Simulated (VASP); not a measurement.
# SnOs (Pm-3m) in VASP: a series of runs

SnOs is run at these levels: PBE; tasks: relaxation of cell and atoms, single point.

Everything below comes from runs of VASP 6.6.1. Logs are shortened: lines on timing, memory, paths and dates and some standing lists are left out, and cuts for length are marked.

### Step 1. The cell of the first run

The structure is cubic, space group Pm-3m (No. 221). Conventional cell: a = 3.255 Å, b = 3.255 Å, c = 3.255 Å, α = 90.00°, β = 90.00°, γ = 90.00°. Within 3.7 Å of Sn (site symmetry m-3m) lie 8 Os at 2.82 Å and 6 Sn at 3.26 Å. Within 3.7 Å of Os (site symmetry m-3m) lie 8 Sn at 2.82 Å and 6 Os at 3.26 Å.

### Step 2. Relaxation of cell and atoms, PBE

Input file INCAR:

```
SYSTEM = SnOs
  PREC = Accurate
  ENCUT = 600
  EDIFF = 1E-7
  ISMEAR = 0
  SIGMA = 0.1
  LREAL = .False.
  LASPH = .True.
  NELM = 120
  ALGO = Normal
  ISIF = 3
  LWAVE = .False.
  LCHARG = .False.
  GGA = PE
  IBRION = 2
  NSW = 90
  EDIFFG = -0.04
  GGA_COMPAT = .False.
  NELMIN = 4
```

Input file KPOINTS:

```
Automatic mesh
0
Gamma
  6 6 6
  0 0 0
```

Input file POSCAR:

```
SnOs
1.0
    3.2551596876      0.0000000000      0.0000000000
    0.0000000000      3.2551596876      0.0000000000
    0.0000000000      0.0000000000      3.2551596876
Sn Os
1 1
Direct
    0.5000000000      0.5000000000      0.5000000000
    0.0000000000      0.0000000000      0.0000000000
```

Potentials or basis: VASP PAW PBE potentials, release 64 (Sn_d, Os).

Launch:

```
$ cat potpaw_PBE.64/Sn_d/POTCAR potpaw_PBE.64/Os/POTCAR > POTCAR
$ mpirun -np 1 vasp_std > vasp.out
```

OUTCAR:

```text
SYSTEM = SnOs
   PREC = Accurate
   ENCUT = 600
   EDIFF = 1E-7
   ISMEAR = 0
   LREAL = .False.
   LASPH = .True.
   NELM = 120
   ISIF = 3
   GGA = PE
   IBRION = 2
   NSW = 90
   EDIFFG = -0.04
   NELMIN = 4

 ion  position               nearest neighbor table
   1  0.500  0.500  0.500-   2 2.82   2 2.82   2 2.82   2 2.82   2 2.82   2 2.82   2 2.82   2 2.82

   2  0.000  0.000  0.000-   1 2.82   1 2.82   1 2.82   1 2.82   1 2.82   1 2.82   1 2.82   1 2.82

  LATTYP: Found a simple cubic cell.
 ALAT       =     3.2551596876

  Lattice vectors:

 A1 = (   3.2551596876,   0.0000000000,   0.0000000000)
 A2 = (   0.0000000000,   3.2551596876,   0.0000000000)
 A3 = (   0.0000000000,   0.0000000000,   3.2551596876)

Analysis of symmetry for initial positions (statically):
=====================================================================
 Subroutine PRICEL returns:
 Original cell was already a primitive cell.

 Routine SETGRP: Setting up the symmetry group for a
 simple cubic supercell.

 Subroutine GETGRP returns: Found 48 space group operations
 (whereof 48 operations were pure point group operations)
 out of a pool of 48 trial point group operations.

The static configuration has the point symmetry O_h .

Analysis of symmetry for dynamics (positions and initial velocities):
=====================================================================
 Subroutine PRICEL returns:
 Original cell was already a primitive cell.

 Routine SETGRP: Setting up the symmetry group for a
 simple cubic supercell.

 Subroutine GETGRP returns: Found 48 space group operations
 (whereof 48 operations were pure point group operations)
 out of a pool of 48 trial point group operations.

The dynamic configuration has the point symmetry O_h .

 Subroutine INISYM returns: Found 48 space group operations
 (whereof 48 operations are pure point group operations),
 and found     1 'primitive' translations

----------------------------------------------------------------------------------------

                                     Primitive cell

  volume of cell :      34.4919

  direct lattice vectors                    reciprocal lattice vectors
     3.255159688  0.000000000  0.000000000     0.307204591  0.000000000  0.000000000
     0.000000000  3.255159688  0.000000000     0.000000000  0.307204591  0.000000000
     0.000000000  0.000000000  3.255159688     0.000000000  0.000000000  0.307204591

  length of vectors
[... 88 lines left out ...]
   NELECT =      22.0000    total number of electrons
   NUPDOWN=      -1.0000    fix difference up-down
   EMIN   =  10.00;   EMAX   =-10.00  energy-range for DOS
   EFERMI =   0.00;   METHOD = LEGACY
   ISMEAR =     0;   SIGMA  =   0.10  broadening in eV -4-tet -1-fermi 0-gaus
   EFERMI_NEDOS =   21; number of points for ismear=-14 and -15
   IALGO  =     38    algorithm
   IMIX   =      4    mixing-type and parameters
     AMIX     =   0.40;   BMIX     =  1.00
     AMIX_MAG =   1.60;   BMIX_MAG =  1.00
  volume/ion in A,a.u.               =      17.25       116.38
  Fermi-wavevector in a.u.,A,eV,Ry     =   1.409213  2.663027 27.019570  1.985882
  Thomas-Fermi vector in A             =   2.531292
   LORBIT       =      0    0 simple, 1 ext, 2 COOP (PROOUT), +10 PAW based schemes
   GGA     = PE    functional components
   LHFCALC =     F    Hartree Fock is set to
   AEXX    =    0.0000 exact exchange contribution
   IVDW    =     0    specifies the selected vdW correction
   LEPSILON=     F    determine dielectric tensor
   LRPA    =     F    only Hartree local field effects (RPA)
 conjugate gradient relaxation of ions
 non-spin polarized calculation
 Gauss-broadening in eV      SIGMA  =   0.10
  energy-cutoff  :      600.00
  volume of cell :       34.49
 maximum number of plane-waves:      1189
 NGX is ok and might be reduce to    28

 number of electron      21.9999993 magnetization

 Free energy of the ion-electron system (eV)
  ---------------------------------------------------
  ext. energy  EPLUGINS =         0.00000000
  ---------------------------------------------------
  free energy    TOTEN  =       -14.26559441 eV

  energy without entropy =      -14.26278612  energy(sigma->0) =      -14.26419026

 E-fermi :  11.0659     XC(G=0): -12.7437

 val. band max:       10.8265811549   @ k =   0.3333   0.0000   0.0000
 cond. band min:      11.1698093875   @ k =   0.3333   0.3333   0.3333
 fundamental gap:      0.3432282326
 Fermi energy:        11.0658933180

 k-point     1 :       0.0000    0.0000    0.0000
  band No.  band energies     occupation
      1     -11.0785      2.00000
      2     -11.0785      2.00000
      3     -10.8629      2.00000
      4     -10.8629      2.00000
      5     -10.8629      2.00000
      6      -1.8426      2.00000
      7       6.8962      2.00000
      8       6.8962      2.00000
      9      10.0607      2.00000
     10      10.0607      2.00000
     11      10.0607      2.00000
     12      13.0406      0.00000
     13      13.0406      0.00000
     14      13.0406      0.00000
[... 329 lines left out ...]
      2     -10.9906      2.00000
      3     -10.9906      2.00000
      4     -10.7333      2.00000
      5     -10.7333      2.00000
      6       4.8958      2.00000
      7       4.8958      2.00000
      8       4.8958      2.00000
      9       7.2055      2.00000
     10      11.3103      0.00055
     11      11.3103      0.00055
     12      13.3134      0.00000
     13      13.3134      0.00000
     14      13.3134      0.00000
     15      14.7270      0.00000

------------------------ aborting loop because EDIFF is reached ----------------------------------------

  FORCE on cell =-STRESS in cart. coord.  units (eV):
  Direction    XX          YY          ZZ          XY          YZ          ZX
  --------------------------------------------------------------------------------------
  -------------------------------------------------------------------------------------
  Total        0.0750681      0.0750681      0.0750681     -0.0000000      0.0000000     -0.0000000
  in kB        3.4869757      3.4869757      3.4869757     -0.0000000      0.0000000     -0.0000000
  external PRESSURE =       3.4869757 kB  Pullay stress =       0.0000000 kB

 VOLUME and BASIS-vectors are now :
 -----------------------------------------------------------------------------
  energy-cutoff  :      600.00
  volume of cell :       34.49
      direct lattice vectors                 reciprocal lattice vectors
     3.255159688  0.000000000  0.000000000     0.307204591  0.000000000  0.000000000
     0.000000000  3.255159688  0.000000000     0.000000000  0.307204591  0.000000000
     0.000000000  0.000000000  3.255159688     0.000000000  0.000000000  0.307204591

 POSITION                                       TOTAL-FORCE (eV/Angst)
 -----------------------------------------------------------------------------------
      1.62758      1.62758      1.62758         0.000000      0.000000      0.000000
      0.00000      0.00000      0.00000         0.000000      0.000000      0.000000
 -----------------------------------------------------------------------------------
    total drift:                                0.000000      0.000000      0.000000

  FREE ENERGIE OF THE ION-ELECTRON SYSTEM (eV)
  ---------------------------------------------------
  free  energy   TOTEN  =       -14.2655944050 eV

  energy  without entropy=      -14.2627861169  energy(sigma->0) =      -14.26419026

 reached required accuracy - stopping structural energy minimisation
```

OSZICAR:

```text
N       E                     dE             d eps       ncg     rms          rms(c)
DAV:   1     0.166484724459E+03    0.16648E+03   -0.12483E+04   614   0.240E+03
DAV:   2     0.116141230685E+01   -0.16532E+03   -0.16142E+03   607   0.520E+02
DAV:   3    -0.143802174071E+02   -0.15542E+02   -0.15077E+02   782   0.132E+02
DAV:   4    -0.147175306259E+02   -0.33731E+00   -0.33717E+00   656   0.210E+01
DAV:   5    -0.147237898600E+02   -0.62592E-02   -0.62591E-02   823   0.298E+00    0.110E+01
DAV:   6    -0.143388024742E+02    0.38499E+00   -0.15799E+00   807   0.866E+00    0.397E+00
DAV:   7    -0.142825939632E+02    0.56209E-01   -0.10972E-01   758   0.529E+00    0.260E+00
DAV:   8    -0.142662468536E+02    0.16347E-01   -0.35729E-02   769   0.232E+00    0.138E-01
DAV:   9    -0.142656037547E+02    0.64310E-03   -0.31771E-03   712   0.110E+00    0.579E-02
DAV:  10    -0.142655908372E+02    0.12917E-04   -0.14462E-04   769   0.137E-01    0.131E-02
DAV:  11    -0.142655957014E+02   -0.48642E-05   -0.87893E-06   692   0.398E-02    0.139E-02
DAV:  12    -0.142655946377E+02    0.10637E-05   -0.97840E-07   821   0.966E-03    0.404E-03
DAV:  13    -0.142655944980E+02    0.13961E-06   -0.74978E-08   363   0.349E-03    0.352E-04
DAV:  14    -0.142655944050E+02    0.93028E-07   -0.16280E-08   363   0.236E-03
   1 F= -.14265594E+02 E0= -.14264190E+02  d E =-.142656E+02
```

Wall time 12 s (1 thread of Intel Xeon 8481C, shared host); peak memory 0.16 GiB.

Results:

```yaml
Free_energy: -14.2656 eV
Pressure_after_relaxing: 0.3 GPa
Band_gap_on_the_k_mesh: zero (bands 11 and 12 overlap by 0.48 eV)
```

Final structure:
```yaml
crystal:
  lattice:
    - [3.25516, 0.00000, 0.00000]
    - [0.00000, 3.25516, 0.00000]
    - [0.00000, 0.00000, 3.25516]
  atoms:
    - { symbol: Sn, position: [0.50000, 0.50000, 0.50000] }
    - { symbol: Os, position: [0.00000, 0.00000, 0.00000] }
```

Levels at points of the mesh, in eV from the Fermi level:
```
           k point  band 7  band 8  band 9  band 10  band 11  band 12  band 13  band 14  band 15
(0.00, 0.00, 0.00)   -4.17   -4.17   -1.01    -1.01    -1.01     1.97     1.97     1.97     6.36
(0.50, 0.00, 0.00)   -8.34   -3.89   -3.17    -3.17    -1.04     0.26     7.20     8.60     8.63
(0.50, 0.50, 0.00)   -4.32   -4.32   -4.27    -2.03    -2.03     0.15     1.82     2.19     6.17
(0.50, 0.50, 0.50)   -6.17   -6.17   -3.86     0.24     0.24     2.25     2.25     2.25     3.66
```

Caveat: the relaxation stopped at its first step, so nothing moved; spin-orbit coupling is left out, which moves the levels of the heavy elements.

### Step 3. Single point, PBE

This run uses another cell than the first one, of 20.04 Å³/atom.

Input file INCAR:

```
SYSTEM = SnOs
ALGO = Normal ; EDIFF = 1E-6
ENCUT = 600 ; GGA = PE
GGA_COMPAT = .False. ; ISIF = 2
ISMEAR = 0 ; LASPH = .True.
LCHARG = .False. ; LREAL = .False.
LWAVE = .False. ; NBANDS = 18
NELM = 120 ; PREC = Accurate
SIGMA = 0.1
```

Input file KPOINTS:

```
k-points
0
Gamma
  6 6 6
  0 0 0
```

Input file POSCAR:

```
SnOs
1.0
    3.4222284267      0.0000000000      0.0000000000
    0.0000000000      3.4222284267      0.0000000000
    0.0000000000      0.0000000000      3.4222284267
Sn Os
1 1
Direct
    0.0000000000      0.0000000000      0.0000000000
    0.5000000000      0.5000000000      0.5000000000
```

Potentials or basis: VASP PAW PBE potentials, release 64 (Sn_d, Os).

Launch:

```
$ cat potpaw_PBE.64/Sn_d/POTCAR potpaw_PBE.64/Os/POTCAR > POTCAR
$ mpirun -np 1 vasp_std > vasp.out
```

It took 12 s on 1 thread of Intel Xeon 8481C, shared host; peak memory 0.17 GiB.

The run converged. Its results:

| Property | Result |
| --- | --- |
| Free energy | -13.8649 eV |
| Pressure | -20.0 GPa |
| Band gap on the k mesh | zero (bands 11 and 12 overlap by 0.44 eV) |

Levels at points of the mesh, in eV from the Fermi level:
```tsv
k point	band 9	band 10	band 11	band 12	band 13	band 14
(0.00, 0.00, 0.00)	-0.57	-0.57	-0.57	2.16	2.16	2.16
(0.50, 0.00, 0.00)	-2.28	-2.28	-0.57	0.42	7.39	7.50
(0.50, 0.50, 0.00)	-3.29	-1.39	-1.39	0.34	1.60	1.61
(0.50, 0.50, 0.50)	-3.89	0.41	0.41	2.49	2.49	2.49
```

Caveat: the cell stands under tension; spin-orbit coupling is left out, which moves the levels of the heavy elements.

The gap in the log of VASP goes by the Fermi energy; the results here count the filled bands.